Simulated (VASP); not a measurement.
# SiC: single point with PBE+D3(BJ)

System: SiC, a slab with vacuum.

```
C Si
1.0
     3.01600    0.00000    0.00000
    -1.50800    2.61193    0.00000
     0.00000    0.00000   28.00000
C Si
1 1
Direct
  0.33333 0.66667 0.50000
  0.66667 0.33333 0.50000
```

| Quantity | Value |
| --- | --- |
| Program | VASP 6.6.1 |
| Task | single point |
| Functional | PBE |
| Dispersion | D3(BJ) |
| Potentials or basis | VASP PAW PBE potentials, release 64 (C, Si) |
| Cutoff | 520 eV |
| k mesh | 9 × 9 × 1 |
| Occupations | gaussian, width 0.02 eV |
| Spin | no spin polarisation |

```json
{
 "Band gap on the k mesh": "2.77 eV (least direct gap 2.82 eV)",
 "Dispersion energy per atom": "-0.128 eV"
}
```

Levels at points of the mesh, in eV from the valence-band top:
```
           k point  band 1  band 2  band 3  band 4  band 5  band 6  band 7  band 8  band 9
(0.00, 0.00, 0.00)  -13.99   -3.98   -1.21   -1.21    3.15    4.68    5.00    5.40    5.47
```

Run time: 43 s on 1 thread of Intel(R) Xeon(R) Platinum 8559C (Emerald Rapids), on a shared host, peak memory 0.34 GiB.
